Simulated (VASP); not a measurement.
# Ba (Pm-3m) in VASP: a series of runs, part 2 of 2

VASP 6.6.1. The steps go on from the part before.

### 4 Single point, PBEsol (53.01 Å³/atom)

This run uses another cell than the first one, of 53.01 Å³/atom.

Input file INCAR:

```
ALGO = Normal
EDIFF = 1E-6
ENCUT = 520
GGA = PS
ISIF = 2
ISMEAR = -1
LASPH = T
LCHARG = F
LREAL = F
LWAVE = F
NBANDS = 11
NELM = 80
PREC = Accurate
SIGMA = 0.1
```

Input file KPOINTS:

```
k-points
0
Gamma
  9 9 9
```

Input file POSCAR:

```
Ba
1.0
    3.7565993524      0.0000000000      0.0000000000
    0.0000000000      3.7565993524      0.0000000000
    0.0000000000      0.0000000000      3.7565993524
Ba
1
Direct
    0.0000000000      0.0000000000      0.0000000000
```

Potentials or basis: VASP PAW PBE potentials, release 64 (Ba_sv).

Command:

```
$ cat potpaw_PBE.64/Ba_sv/POTCAR > POTCAR
$ mpirun -np 1 vasp_std > vasp.out
```

OUTCAR:

```text
EDIFF = 1E-6
   ENCUT = 520
   GGA = PS
   ISIF = 2
   ISMEAR = -1
   LASPH = T
   LREAL = F
   NELM = 80
   PREC = Accurate

 ion  position               nearest neighbor table
   1  0.000  0.000  0.000-

  LATTYP: Found a simple cubic cell.
 ALAT       =     3.7565993524

  Lattice vectors:

 A1 = (   3.7565993524,   0.0000000000,   0.0000000000)
 A2 = (   0.0000000000,   3.7565993524,   0.0000000000)
 A3 = (   0.0000000000,   0.0000000000,   3.7565993524)

Analysis of symmetry for initial positions (statically):
=====================================================================
 Subroutine PRICEL returns:
 Original cell was already a primitive cell.

 Routine SETGRP: Setting up the symmetry group for a
 simple cubic supercell.

 Subroutine GETGRP returns: Found 48 space group operations
 (whereof 48 operations were pure point group operations)
 out of a pool of 48 trial point group operations.

The static configuration has the point symmetry O_h .

Analysis of symmetry for dynamics (positions and initial velocities):
=====================================================================
 Subroutine PRICEL returns:
 Original cell was already a primitive cell.

 Routine SETGRP: Setting up the symmetry group for a
 simple cubic supercell.

 Subroutine GETGRP returns: Found 48 space group operations
 (whereof 48 operations were pure point group operations)
 out of a pool of 48 trial point group operations.

The dynamic configuration has the point symmetry O_h .

 Subroutine INISYM returns: Found 48 space group operations
 (whereof 48 operations are pure point group operations),
 and found     1 'primitive' translations

----------------------------------------------------------------------------------------

                                     Primitive cell

  volume of cell :      53.0133

  direct lattice vectors                    reciprocal lattice vectors
     3.756599352  0.000000000  0.000000000     0.266198204  0.000000000  0.000000000
     0.000000000  3.756599352  0.000000000     0.000000000  0.266198204  0.000000000
     0.000000000  0.000000000  3.756599352     0.000000000  0.000000000  0.266198204

  length of vectors
     3.756599352  3.756599352  3.756599352     0.266198204  0.266198204  0.266198204

  position of ions in fractional coordinates (direct lattice)
     0.000000000  0.000000000  0.000000000

  ion indices of the primitive-cell ions
   primitive index   ion index
                 1           1

----------------------------------------------------------------------------------------

 KPOINTS: k-points

Automatic generation of k-mesh.
 Grid dimensions read from file:
 generate k-points for:    9    9    9

 Generating k-lattice:

  Cartesian coordinates                     Fractional coordinates (reciprocal lattice)
     0.029577578  0.000000000  0.000000000     0.111111111  0.000000000  0.000000000
     0.000000000  0.029577578  0.000000000     0.000000000  0.111111111  0.000000000
     0.000000000  0.000000000  0.029577578     0.000000000  0.000000000  0.111111111

  Length of vectors
     0.029577578  0.029577578  0.029577578

  Shift w.r.t. Gamma in fractional coordinates (k-lattice)
     0.000000000  0.000000000  0.000000000

 Subroutine IBZKPT returns following result:
 ===========================================

 Found     35 irreducible k-points:

 Following reciprocal coordinates:
            Coordinates               Weight
  0.000000  0.000000  0.000000      1.000000
  0.111111  0.000000  0.000000      6.000000
  0.222222  0.000000  0.000000      6.000000
  0.333333  0.000000  0.000000      6.000000
  0.444444  0.000000  0.000000      6.000000
  0.111111  0.111111  0.000000     12.000000
[... 16 lines left out ...]
  0.333333  0.333333  0.111111     24.000000
  0.444444  0.333333  0.111111     48.000000
 [... further k-points ...]
   k-points           NKPTS =     35   k-points in BZ     NKDIM =     35   number of bands    NBANDS=     11
   number of dos      NEDOS =    301   number of ions     NIONS =      1
   total plane-waves  NPLWV =  21952
   dimension x,y,z NGX =    28 NGY =   28 NGZ =   28
   dimension x,y,z NGXF=    56 NGYF=   56 NGZF=   56
   ions per type =               1
   NGX,Y,Z   is equivalent  to a cutoff of  12.39, 12.39, 12.39 a.u.
   NGXF,Y,Z  is equivalent  to a cutoff of  24.78, 24.78, 24.78 a.u.
 SYSTEM =  unknown system
   PREC   = accura    normal or accurate (medium, high low for compatibility)
   ISTART =      0    job   : 0-new  1-cont  2-samecut
   ICHARG =      2    charge: 1-file 2-atom 10-const
   ISPIN  =      1    spin polarized calculation?
   LNONCOLLINEAR =      F non collinear calculations
   LSORBIT =      F    spin-orbit coupling
   LASPH  =      T    aspherical Exc in radial PAW
   ENCUT  =  520.0 eV  38.22 Ry    6.18 a.u.   6.98  6.98  6.98*2*pi/ulx,y,z
   NELM   =     80;   NELMIN=  2; NELMDL= -5     # of ELM steps
   EDIFF  = 0.1E-05   stopping-criterion for ELM
   LREAL  =      F    real-space projection
   EDIFFG = 0.1E-04   stopping-criterion for IOM
   NSW    =      0    number of steps for IOM
   IBRION =     -1    ionic relax: 0-MD 1-quasi-New 2-CG
   NFREE  =      0    steps in history (QN), initial steepest desc. (CG)
   ISIF   =      2    stress and relaxation
   ISYM   =      2    0-nonsym 1-usesym 2-fastsym
   POTIM  = 0.5000    time-step for ionic-motion
   TEBEG  =    0.0;   TEEND  =   0.0 temperature during run
   PSTRESS=    0.0 pullay stress
   NELECT =      10.0000    total number of electrons
   NUPDOWN=      -1.0000    fix difference up-down
   EMIN   =  10.00;   EMAX   =-10.00  energy-range for DOS
   EFERMI =   0.00;   METHOD = LEGACY
   ISMEAR =    -1;   SIGMA  =   0.10  broadening in eV -4-tet -1-fermi 0-gaus
   EFERMI_NEDOS =   21; number of points for ismear=-14 and -15
   IALGO  =     38    algorithm
   IMIX   =      4    mixing-type and parameters
     AMIX     =   0.40;   BMIX     =  1.00
     AMIX_MAG =   1.60;   BMIX_MAG =  1.00
  volume/ion in A,a.u.               =      53.01       357.75
  Fermi-wavevector in a.u.,A,eV,Ry     =   0.938887  1.774239 11.993653  0.881509
  Thomas-Fermi vector in A             =   2.066144
   LORBIT       =      0    0 simple, 1 ext, 2 COOP (PROOUT), +10 PAW based schemes
   GGA     = PS    functional components
   LHFCALC =     F    Hartree Fock is set to
   AEXX    =    0.0000 exact exchange contribution
   IVDW    =     0    specifies the selected vdW correction
   LEPSILON=     F    determine dielectric tensor
   LRPA    =     F    only Hartree local field effects (RPA)
 non-spin polarized calculation
  energy-cutoff  :      520.00
  volume of cell :       53.01
 maximum number of plane-waves:      1439
 NGX is ok and might be reduce to    28
   NGX = 13   NGY = 13   NGZ = 13

 number of electron      10.0000000 magnetization

 number of electron       9.9999999 magnetization

 Free energy of the ion-electron system (eV)
  ---------------------------------------------------
  ext. energy  EPLUGINS =         0.00000000
  ---------------------------------------------------
  free energy    TOTEN  =        -1.85382673 eV

  energy without entropy =       -1.81694672  energy(sigma->0) =       -1.83538672

 E-fermi :   2.0469     XC(G=0):  -8.0745

 val. band max:        2.0299166857   @ k =   0.1111   0.0000   0.0000
 cond. band min:       2.1901719014   @ k =   0.1111   0.1111   0.0000
 fundamental gap:      0.1602552158
 Fermi energy:         2.0469436334

 k-point     1 :       0.0000    0.0000    0.0000
  band No.  band energies     occupation
      1     -26.9046      2.00000
      2     -11.5501      2.00000
      3     -11.5501      2.00000
      4     -11.5501      2.00000
      5      -0.5469      2.00000
      6       1.9636      1.39414
      7       1.9636      1.39414
      8       7.7357      0.00000
      9       7.7357      0.00000
     10       7.7357      0.00000
     11      10.5563      0.00000
[... 309 lines left out ...]
 k-point    24 :       0.4444    0.3333    0.1111
  band No.  band energies     occupation
      1     -26.7145      2.00000
      2     -12.4661      2.00000
      3     -12.2227      2.00000
      4     -11.5011      2.00000
      5       1.3427      1.99825
      6       2.9498      0.00024
      7       4.2873      0.00000
      8       4.6567      0.00000
      9       6.1091      0.00000
     10       6.9355      0.00000
     11       9.7637      0.00000

 [... further k-points ...]

------------------------ aborting loop because EDIFF is reached ----------------------------------------

  FORCE on cell =-STRESS in cart. coord.  units (eV):
  Direction    XX          YY          ZZ          XY          YZ          ZX
  --------------------------------------------------------------------------------------
  -------------------------------------------------------------------------------------
  Total        0.2300271      0.2300271      0.2300271      0.0000000      0.0000000     -0.0000000
  in kB        6.9519240      6.9519240      6.9519240      0.0000000      0.0000000     -0.0000000
  external PRESSURE =       6.9519240 kB  Pullay stress =       0.0000000 kB

 VOLUME and BASIS-vectors are now :
 -----------------------------------------------------------------------------
  energy-cutoff  :      520.00
  volume of cell :       53.01
      direct lattice vectors                 reciprocal lattice vectors
     3.756599352  0.000000000  0.000000000     0.266198204  0.000000000  0.000000000
     0.000000000  3.756599352  0.000000000     0.000000000  0.266198204  0.000000000
     0.000000000  0.000000000  3.756599352     0.000000000  0.000000000  0.266198204

 POSITION                                       TOTAL-FORCE (eV/Angst)
 -----------------------------------------------------------------------------------
      0.00000      0.00000      0.00000         0.000000      0.000000      0.000000
 -----------------------------------------------------------------------------------
    total drift:                               -0.000000      0.000000     -0.000000

  FREE ENERGIE OF THE ION-ELECTRON SYSTEM (eV)
  ---------------------------------------------------
  free  energy   TOTEN  =        -1.8538267276 eV

  energy  without entropy=       -1.8169467162  energy(sigma->0) =       -1.83538672
```

OSZICAR:

```text
N       E                     dE             d eps       ncg     rms          rms(c)
DAV:   1     0.540767912972E+02    0.54077E+02   -0.44082E+03   770   0.767E+02
DAV:   2     0.573635547692E+00   -0.53503E+02   -0.52013E+02   949   0.139E+02
DAV:   3    -0.181275656949E+01   -0.23864E+01   -0.23697E+01   991   0.301E+01
DAV:   4    -0.186957277897E+01   -0.56816E-01   -0.56757E-01   956   0.455E+00
DAV:   5    -0.187125352893E+01   -0.16807E-02   -0.16807E-02  1093   0.571E-01    0.234E+00
DAV:   6    -0.185944773240E+01    0.11806E-01   -0.12957E-02  1040   0.846E-01    0.134E+00
DAV:   7    -0.185375941835E+01    0.56883E-02   -0.20399E-02  1063   0.105E+00    0.701E-02
DAV:   8    -0.185383125907E+01   -0.71841E-04   -0.43716E-04   934   0.178E-01    0.949E-03
DAV:   9    -0.185382917341E+01    0.20857E-05   -0.69909E-06  1064   0.183E-02    0.764E-03
DAV:  10    -0.185382673483E+01    0.24386E-05   -0.25233E-06   951   0.896E-03    0.125E-03
DAV:  11    -0.185382672761E+01    0.72184E-08   -0.19894E-08   472   0.119E-03
   1 F= -.18538267E+01 E0= -.18353867E+01  d E =-.368800E-01
```

stdout:

```text
POSCAR found type information on POSCAR Ba
 POSCAR found :  1 types and       1 ions
 scaLAPACK will be used
 -----------------------------------------------------------------------------
|                                                                             |
|                                                                             |
|     You enforced a specific xc type in the INCAR file but a different       |
|     I HOPE YOU KNOW WHAT YOU ARE DOING!                                     |
|                                                                             |
 -----------------------------------------------------------------------------

 LDA part: xc-table for (Slater+PW92), standard interpolation
 POSCAR, INCAR and KPOINTS ok, starting setup
 FFT: planning ... GRIDC
 FFT: planning ... GRID_SOFT
 FFT: planning ... GRID
 WAVECAR not read
 entering main loop
```

It took 6.1 s on 1 thread of Intel Xeon 6975P-C (Granite Rapids), shared host; peak memory 0.16 GiB.

What came out:

```yaml
Free_energy: -1.8538 eV
Pressure: 0.7 GPa
```

Levels at points of the mesh, in eV from the Fermi level:
| k point | band 2 | band 3 | band 4 | band 5 | band 6 | band 7 | band 8 | band 9 |
| --- | --- | --- | --- | --- | --- | --- | --- | --- |
| (0.00, 0.00, 0.00) | -13.60 | -13.60 | -13.60 | -2.59 | -0.08 | -0.08 | 5.69 | 5.69 |

Caveat: the PAW data sets were made with another functional, which shifts forces and pressure a little; spin-orbit coupling is left out, which moves the levels of the heavy elements.

### 5 Summary

| cell | gap on the mesh (eV) | pressure (GPa) |
| --- | --- | --- |
| a = 3.649 Å, 1 atom | none | 1.7 |
| a = 3.704 Å, 1 atom | none | 1.2 |
| a = 3.757 Å, 1 atom | - | 0.7 |

Alike in all rows: task single point; level PBEsol; potentials or basis VASP PAW PBE potentials, release 64 (Ba_sv); no spin polarisation; k mesh 9 × 9 × 9; cutoff (eV) 520; smearing fermi-dirac 0.1 eV.

Caveats: the PAW data sets were made with another functional, which shifts forces and pressure a little; spin-orbit coupling is left out, which moves the levels of the heavy elements.

Absolute energies hang on the potentials; compare differences alone.
